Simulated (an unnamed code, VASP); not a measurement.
## Two plane-wave programs on SnO

INCAR

```
PREC = Accurate
ENCUT = 520
EDIFF = 1E-6
ISMEAR = 0
SIGMA = 0.05
LREAL = F
LASPH = T
NELM = 120
ALGO = Normal
ISIF = 2
LWAVE = F
LCHARG = F
LDIPOL = T
IDIPOL = 3
DIPOL = 0.5 0.5 0.404
GGA = PE
IVDW = 12
NBANDS = 50
GGA_COMPAT = F
NELMDL = -8
```

Contents of KPOINTS:

```
regular mesh
0
Gamma
  7 7 1
```

File POSCAR:

```
SnO
1.0
    3.8201708766      0.0000000000      0.0000000000
    0.0000000000      3.8201708766      0.0000000000
    0.0000000000      0.0000000000     22.2260720666
Sn O
4 4
Direct
    0.5000000000      0.0000000000      0.2024649244
    0.0000000000      0.5000000000      0.3087831270
    0.1250000000      1.0000000000      0.5000000000
    0.6250000000      0.5000000000      0.6063182026
    0.0000000000      0.0000000000      0.2556240257
    0.5000000000      0.5000000000      0.2556240257
    0.6250000000      1.0000000000      0.5531591013
    0.1250000000      0.5000000000      0.5531591013
```

Input for the unnamed code:

```yaml
crystal:
  lattice:
    - [3.8201708766, 0.0, 0.0]
    - [0.0, 3.8201708766, 0.0]
    - [0.0, 0.0, 22.2260720666]
  atoms:
    - { symbol: Sn, position: [0.5, 0.0, 0.2024649244] }
    - { symbol: O, position: [0.0, 0.0, 0.2556240257] }
    - { symbol: O, position: [0.5, 0.5, 0.2556240257] }
    - { symbol: Sn, position: [0.0, 0.5, 0.308783127] }
    - { symbol: Sn, position: [0.125, 1.0, 0.5] }
    - { symbol: O, position: [0.625, 1.0, 0.5531591013] }
    - { symbol: O, position: [0.125, 0.5, 0.5531591013] }
    - { symbol: Sn, position: [0.625, 0.5, 0.6063182026] }
basis:
  ecutwfc: 420
kpoints:
  mp_grid: { grid: [7, 7, 1] }
hamiltonian:
  xc: pbe
  pseudopotentials: { kind: paw, paw: { folder: soft_1 } }
  dispersion: d3bj
scf:
  occupations: { method: gaussian, width: 0.05 }
output:
  forces: true
  eigenvalues: true
efield:
  axis: 3
  dipole_correction: true
  ramp_width: 0.04
```

Alike in both runs: task single point; functional PBE; dispersion D3(BJ); k mesh 7 × 7 × 1; occupations gaussian, width 0.05 eV; no spin polarisation.

|  | VASP | unnamed code |
| --- | --- | --- |
| version | VASP 6.6.1 | unnamed code |
| potentials or method | VASP PAW PBE potentials, release 64 (Sn_d, O) | scalar-relativistic, plane waves, PAW |
| plane-wave cutoff (eV) | 520 | 420 |
| valence electrons in the cell | 80 | 80 |

```csv
,VASP,unnamed code,unnamed code less VASP
gap on the k mesh at the Fermi level (eV),2.55,2.56,+0.007
least direct gap on the mesh (eV),2.58,2.63,+0.043
rms of the force components (eV/Å),0.050,0.017,-0.0329
```

Cost of the runs:

|  | unnamed code | VASP |
| --- | --- | --- |
| wall time | 31 s | not given |
| run on | 1 thread | 1 core |
| processor | Arm Neoverse V1 | virtual AMD Turin |
| launch command | `dft run input.yaml --threads 1 --pin off --max-ram 3072MiB --backend cpu --events-out ev --progress --plain --runs-dir out` | `mpirun -np 1 vasp_std > vasp.out` |

Each run was timed once on a host shared with other jobs, which can slow it. A time includes anything else that the run computed. The unnamed code was a development build. These times show the scale of the cost.
